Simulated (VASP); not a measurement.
# MgO (Fm-3m) in VASP: further runs

The runs below take MgO through single point, relaxation of cell and atoms, with PBE.

All numbers are computed with VASP 6.6.1; they aren't measurements. Logs are shortened: lines on timing, memory, paths and dates and some standing lists are left out, and cuts for length are marked.

## 1. The cell of the first run

The structure is cubic, space group Fm-3m (No. 225). Conventional cell: a = 4.085 Å, b = 4.085 Å, c = 4.085 Å, α = 90.00°, β = 90.00°, γ = 90.00°. Mg (site symmetry m-3m) has 6 O at 2.04 Å within 2.7 Å. O (site symmetry m-3m) has 6 Mg at 2.04 Å within 2.7 Å.

## 2. Single point, PBE

File INCAR:

```
SYSTEM = MgO
PREC = Accurate
ENCUT = 600
EDIFF = 1E-6
ISMEAR = 0
SIGMA = 0.02
LREAL = .False.
LASPH = .True.
NELM = 120
ALGO = Normal
ISIF = 2
LWAVE = .False.
LCHARG = .True.
GGA = PE
LELF = .True.
LVHAR = .True.
NBANDS = 11
GGA_COMPAT = .False.
```

File KPOINTS:

```
regular mesh
0
Gamma
  14 14 14
  0 0 0
```

File POSCAR:

```
MgO
1.0
    0.0000000000      2.0426427497      2.0426427497
    2.0426427497      0.0000000000      2.0426427497
    2.0426427497      2.0426427497      0.0000000000
Mg O
1 1
Direct
    0.0000000000      0.0000000000      0.0000000000
    0.5000000000      0.5000000000      0.5000000000
```

Potentials or basis: VASP PAW PBE potentials, release 64 (Mg, O).

Command:

```console
$ cat potpaw_PBE.64/Mg/POTCAR potpaw_PBE.64/O/POTCAR > POTCAR
$ mpirun -np 1 vasp_std > vasp.out
```

OUTCAR:

```text
SYSTEM = MgO
   PREC = Accurate
   ENCUT = 600
   EDIFF = 1E-6
   ISMEAR = 0
   LREAL = .False.
   LASPH = .True.
   NELM = 120
   ISIF = 2
   GGA = PE

 ion  position               nearest neighbor table
   1  0.000  0.000  0.000-   2 2.04   2 2.04   2 2.04   2 2.04   2 2.04   2 2.04
   2  0.500  0.500  0.500-   1 2.04   1 2.04   1 2.04   1 2.04   1 2.04   1 2.04

  LATTYP: Found a face centered cubic cell.
 ALAT       =     4.0852854994

  Lattice vectors:

 A1 = (   0.0000000000,   2.0426427497,   2.0426427497)
 A2 = (   2.0426427497,   0.0000000000,   2.0426427497)
 A3 = (   2.0426427497,   2.0426427497,   0.0000000000)

Analysis of symmetry for initial positions (statically):
=====================================================================
 Subroutine PRICEL returns:
 Original cell was already a primitive cell.

 Routine SETGRP: Setting up the symmetry group for a
 face centered cubic supercell.

 Subroutine GETGRP returns: Found 48 space group operations
 (whereof 48 operations were pure point group operations)
 out of a pool of 48 trial point group operations.

The static configuration has the point symmetry O_h .

Analysis of symmetry for dynamics (positions and initial velocities):
=====================================================================
 Subroutine PRICEL returns:
 Original cell was already a primitive cell.

 Routine SETGRP: Setting up the symmetry group for a
 face centered cubic supercell.

 Subroutine GETGRP returns: Found 48 space group operations
 (whereof 48 operations were pure point group operations)
 out of a pool of 48 trial point group operations.

The dynamic configuration has the point symmetry O_h .

 Subroutine INISYM returns: Found 48 space group operations
 (whereof 48 operations are pure point group operations),
 and found     1 'primitive' translations

----------------------------------------------------------------------------------------

                                     Primitive cell

  volume of cell :      17.0454

  direct lattice vectors                    reciprocal lattice vectors
     0.000000000  2.042642750  2.042642750    -0.244780934  0.244780934  0.244780934
     2.042642750  0.000000000  2.042642750     0.244780934 -0.244780934  0.244780934
     2.042642750  2.042642750  0.000000000     0.244780934  0.244780934 -0.244780934

  length of vectors
     2.888733080  2.888733080  2.888733080     0.423973014  0.423973014  0.423973014

  position of ions in fractional coordinates (direct lattice)
     0.000000000  0.000000000  0.000000000
     0.500000000  0.500000000  0.500000000

  ion indices of the primitive-cell ions
   primitive index   ion index
                 1           1
                 2           2

----------------------------------------------------------------------------------------

 KPOINTS: regular mesh

Automatic generation of k-mesh.
 Grid dimensions read from file:
 generate k-points for:   14   14   14

 Generating k-lattice:

  Cartesian coordinates                     Fractional coordinates (reciprocal lattice)
    -0.017484352  0.017484352  0.017484352     0.071428571  0.000000000  0.000000000
     0.017484352 -0.017484352  0.017484352     0.000000000  0.071428571  0.000000000
     0.017484352  0.017484352 -0.017484352     0.000000000  0.000000000  0.071428571

  Length of vectors
     0.030283787  0.030283787  0.030283787

  Shift w.r.t. Gamma in fractional coordinates (k-lattice)
     0.000000000  0.000000000  0.000000000

 Subroutine IBZKPT returns following result:
 ===========================================

 Found    104 irreducible k-points:

 Following reciprocal coordinates:
            Coordinates               Weight
  0.000000  0.000000  0.000000      1.000000
  0.071429  0.000000  0.000000      8.000000
  0.142857  0.000000  0.000000      8.000000
  0.214286  0.000000  0.000000      8.000000
  0.285714  0.000000  0.000000      8.000000
  0.357143  0.000000  0.000000      8.000000
[... 16 lines left out ...]
  0.214286  0.142857  0.000000     24.000000
  0.285714  0.142857  0.000000     24.000000
 [... further k-points ...]
   k-points           NKPTS =    104   k-points in BZ     NKDIM =    104   number of bands    NBANDS=     11
   number of dos      NEDOS =    301   number of ions     NIONS =      2
   total plane-waves  NPLWV =  13824
   dimension x,y,z NGX =    24 NGY =   24 NGZ =   24
   dimension x,y,z NGXF=    48 NGYF=   48 NGZF=   48
   ions per type =               1   1
   NGX,Y,Z   is equivalent  to a cutoff of  13.81, 13.81, 13.81 a.u.
   NGXF,Y,Z  is equivalent  to a cutoff of  27.62, 27.62, 27.62 a.u.
 SYSTEM =  MgO
   PREC   = accura    normal or accurate (medium, high low for compatibility)
   ISTART =      0    job   : 0-new  1-cont  2-samecut
   ICHARG =      2    charge: 1-file 2-atom 10-const
   ISPIN  =      1    spin polarized calculation?
   LNONCOLLINEAR =      F non collinear calculations
   LSORBIT =      F    spin-orbit coupling
   LASPH  =      T    aspherical Exc in radial PAW
   ENCUT  =  600.0 eV  44.10 Ry    6.64 a.u.   5.77  5.77  5.77*2*pi/ulx,y,z
   NELM   =    120;   NELMIN=  2; NELMDL= -5     # of ELM steps
   EDIFF  = 0.1E-05   stopping-criterion for ELM
   LREAL  =      F    real-space projection
   EDIFFG = 0.1E-04   stopping-criterion for IOM
   NSW    =      0    number of steps for IOM
   IBRION =     -1    ionic relax: 0-MD 1-quasi-New 2-CG
   NFREE  =      0    steps in history (QN), initial steepest desc. (CG)
   ISIF   =      2    stress and relaxation
   ISYM   =      2    0-nonsym 1-usesym 2-fastsym
   POTIM  = 0.5000    time-step for ionic-motion
   TEBEG  =    0.0;   TEEND  =   0.0 temperature during run
   PSTRESS=    0.0 pullay stress
   NELECT =       8.0000    total number of electrons
   NUPDOWN=      -1.0000    fix difference up-down
   EMIN   =  10.00;   EMAX   =-10.00  energy-range for DOS
   EFERMI =   0.00;   METHOD = LEGACY
   ISMEAR =     0;   SIGMA  =   0.02  broadening in eV -4-tet -1-fermi 0-gaus
   EFERMI_NEDOS =   21; number of points for ismear=-14 and -15
   IALGO  =     38    algorithm
   IMIX   =      4    mixing-type and parameters
     AMIX     =   0.40;   BMIX     =  1.00
     AMIX_MAG =   1.60;   BMIX_MAG =  1.00
  volume/ion in A,a.u.               =       8.52        57.51
  Fermi-wavevector in a.u.,A,eV,Ry     =   1.272240  2.404185 22.022320  1.618595
  Thomas-Fermi vector in A             =   2.405129
   LORBIT       =      0    0 simple, 1 ext, 2 COOP (PROOUT), +10 PAW based schemes
   GGA     = PE    functional components
   LHFCALC =     F    Hartree Fock is set to
   AEXX    =    0.0000 exact exchange contribution
   IVDW    =     0    specifies the selected vdW correction
   LEPSILON=     F    determine dielectric tensor
   LRPA    =     F    only Hartree local field effects (RPA)
 non-spin polarized calculation
 Gauss-broadening in eV      SIGMA  =   0.02
  energy-cutoff  :      600.00
  volume of cell :       17.05
 maximum number of plane-waves:       588
   NGX = 11   NGY = 11   NGZ = 11

 number of electron       7.9999997 magnetization

 Free energy of the ion-electron system (eV)
  ---------------------------------------------------
  ext. energy  EPLUGINS =         0.00000000
  ---------------------------------------------------
  free energy    TOTEN  =       -11.77895015 eV

  energy without entropy =      -11.77895015  energy(sigma->0) =      -11.77895015

 E-fermi :   4.0456     XC(G=0): -11.5212

 val. band max:        3.9092153755   @ k =   0.0000   0.0000   0.0000
 cond. band min:       9.5820095010   @ k =   0.0000   0.0000   0.0000
 fundamental gap:      5.6727941255
 Fermi energy:         4.0455684988

 k-point     1 :       0.0000    0.0000    0.0000
  band No.  band energies     occupation
      1     -13.8509      2.00000
      2       3.9092      2.00000
      3       3.9092      2.00000
      4       3.9092      2.00000
      5       9.5820      0.00000
      6      20.2271      0.00000
      7      20.2271      0.00000
      8      20.2271      0.00000
      9      24.3920      0.00000
     10      26.2781      0.00000
     11      26.2781      0.00000

 k-point     2 :       0.0714    0.0000    0.0000
  band No.  band energies     occupation
      1     -13.7875      2.00000
      2       3.5466      2.00000
      3       3.8677      2.00000
      4       3.8677      2.00000
      5       9.9186      0.00000
      6      19.4533      0.00000
      7      20.3718      0.00000
      8      20.3718      0.00000
      9      25.4703      0.00000
     10      25.9244      0.00000
     11      25.9244      0.00000

 k-point     3 :       0.1429    0.0000    0.0000
  band No.  band energies     occupation
      1     -13.6045      2.00000
      2       2.6720      2.00000
      3       3.7538      2.00000
      4       3.7538      2.00000
      5      10.6971      0.00000
      6      18.2269      0.00000
      7      20.7516      0.00000
      8      20.7516      0.00000
      9      25.3186      0.00000
     10      25.3186      0.00000
     11      27.2249      0.00000

 k-point     4 :       0.2143    0.0000    0.0000
  band No.  band energies     occupation
      1     -13.3247      2.00000
      2       1.6065      2.00000
      3       3.5951      2.00000
      4       3.5951      2.00000
      5      11.5335      0.00000
      6      17.3291      0.00000
      7      21.1805      0.00000
      8      21.1805      0.00000
      9      25.0096      0.00000
     10      25.0096      0.00000
     11      27.6492      0.00000
[... 239 lines left out ...]
 k-point    22 :       0.1429    0.1429    0.0000
  band No.  band energies     occupation
      1     -13.5273      2.00000
      2       2.5839      2.00000
      3       3.5791      2.00000
      4       3.5791      2.00000
      5      11.0799      0.00000
      6      17.4840      0.00000
      7      21.0697      0.00000
      8      21.0697      0.00000
      9      23.3429      0.00000
     10      26.9441      0.00000
     11      28.5998      0.00000

 k-point    23 :       0.2143    0.1429    0.0000
  band No.  band energies     occupation
      1     -13.3253      2.00000
      2       1.9125      2.00000
      3       3.4158      2.00000
      4       3.4184      2.00000
      5      11.7917      0.00000
      6      16.6966      0.00000
      7      21.3280      0.00000
      8      21.4817      0.00000
      9      22.6270      0.00000
     10      27.0612      0.00000
     11      29.8538      0.00000

 k-point    24 :       0.2857    0.1429    0.0000
  band No.  band energies     occupation
      1     -13.0463      2.00000
      2       1.0862      2.00000
      3       3.1891      2.00000
      4       3.2525      2.00000
      5      12.5507      0.00000
      6      16.2054      0.00000
      7      20.8838      0.00000
      8      21.8137      0.00000
      9      22.9633      0.00000
     10      27.1761      0.00000
     11      29.8309      0.00000

 [... further k-points ...]

------------------------ aborting loop because EDIFF is reached ----------------------------------------

  FORCE on cell =-STRESS in cart. coord.  units (eV):
  Direction    XX          YY          ZZ          XY          YZ          ZX
  --------------------------------------------------------------------------------------
  -------------------------------------------------------------------------------------
  Total        2.3628499      2.3628499      2.3628499      0.0000000      0.0000000      0.0000000
  in kB      222.0953511    222.0953511    222.0953511      0.0000000      0.0000000      0.0000000
  external PRESSURE =     222.0953511 kB  Pullay stress =       0.0000000 kB

 VOLUME and BASIS-vectors are now :
 -----------------------------------------------------------------------------
  energy-cutoff  :      600.00
  volume of cell :       17.05
      direct lattice vectors                 reciprocal lattice vectors
     0.000000000  2.042642750  2.042642750    -0.244780934  0.244780934  0.244780934
     2.042642750  0.000000000  2.042642750     0.244780934 -0.244780934  0.244780934
     2.042642750  2.042642750  0.000000000     0.244780934  0.244780934 -0.244780934

 POSITION                                       TOTAL-FORCE (eV/Angst)
 -----------------------------------------------------------------------------------
      0.00000      0.00000      0.00000         0.000000      0.000000      0.000000
      2.04264      2.04264      2.04264         0.000000      0.000000      0.000000
 -----------------------------------------------------------------------------------
    total drift:                               -0.000000     -0.000000      0.000000

  FREE ENERGIE OF THE ION-ELECTRON SYSTEM (eV)
  ---------------------------------------------------
  free  energy   TOTEN  =       -11.7789501543 eV

  energy  without entropy=      -11.7789501543  energy(sigma->0) =      -11.77895015
```

It took 25 s on 1 thread of Intel Xeon 8481C, shared host; peak memory 0.16 GiB.

What came out:

- Free energy: -11.7790 eV
- Pressure: 22.2 GPa
- Band gap on the k mesh: 5.67 eV

Levels at points of the mesh, in eV from the valence-band top:
| k point | band 1 | band 2 | band 3 | band 4 | band 5 | band 6 | band 7 | band 8 |
| --- | --- | --- | --- | --- | --- | --- | --- | --- |
| (0.00, 0.00, 0.00) | -17.76 | 0.00 | 0.00 | 0.00 | 5.67 | 16.32 | 16.32 | 16.32 |
| (0.50, 0.00, 0.00) | -16.23 | -5.04 | -0.76 | -0.76 | 8.50 | 13.67 | 17.28 | 17.28 |
| (0.50, 0.50, 0.00) | -15.94 | -4.47 | -1.48 | -1.48 | 9.21 | 11.01 | 14.11 | 20.42 |

Caveat: the cell stands under pressure. PBE gaps usually lie below the measured ones, often by a third to a half.

[end of part 1 of 2]
